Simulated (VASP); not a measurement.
Wanted: the native input for a VASP 6.6.1 run.

- Task: single point
- Functional: PBE
- Potentials or basis: VASP PAW PBE potentials, release 64 (Al, Pd)
- Cutoff: 520 eV
- k mesh: 6 × 6 × 6
- Occupations: fermi-dirac, width 0.15 eV
- Spin: no spin polarisation
- Dipole correction: no
- Further INCAR settings: ALGO = Normal; EDIFF = 1e-06; NBANDS = 18

The structure of Al3Pd lies in POSCAR:

```
Al3Pd
1.0
    3.9469100000      0.0000000000      0.0000000000
    0.0000000000      3.9469100000      0.0000000000
    0.0000000000      0.0000000000      3.9469100000
Al Pd
3 1
Direct
    0.0000000000      0.5000000000      0.5000000000
    0.5000000000      0.0000000000      0.5000000000
    0.5000000000      0.5253362757      0.0000000000
    0.0000000000      0.0000000000      0.0000000000
```

One way to write it, as run:

INCAR

```
  ALGO = Normal
  EDIFF = 1E-6
  ENCUT = 520
  GGA = PE
  ISIF = 2
  ISMEAR = -1
  LASPH = True
  LCHARG = True
  LELF = True
  LREAL = False
  LVHAR = True
  LWAVE = False
  NBANDS = 18
  NELM = 100
  PREC = Accurate
  SIGMA = 0.15
```

KPOINTS

```
k-points
0
Gamma
  6 6 6
```

Potentials or basis: VASP PAW PBE potentials, release 64 (Al, Pd).

Run with:

```sh
$ cat potpaw_PBE.64/Al/POTCAR potpaw_PBE.64/Pd/POTCAR > POTCAR
$ mpirun -np 1 vasp_std > vasp.out
```

Results of the run:

* Pressure: 1.5 GPa
* Largest force: 0.471 eV/Å

Wall time 24 s on 1 thread of Intel(R) Xeon(R) 6975P-C (Granite Rapids) (shared host), peak memory 0.21 GiB.
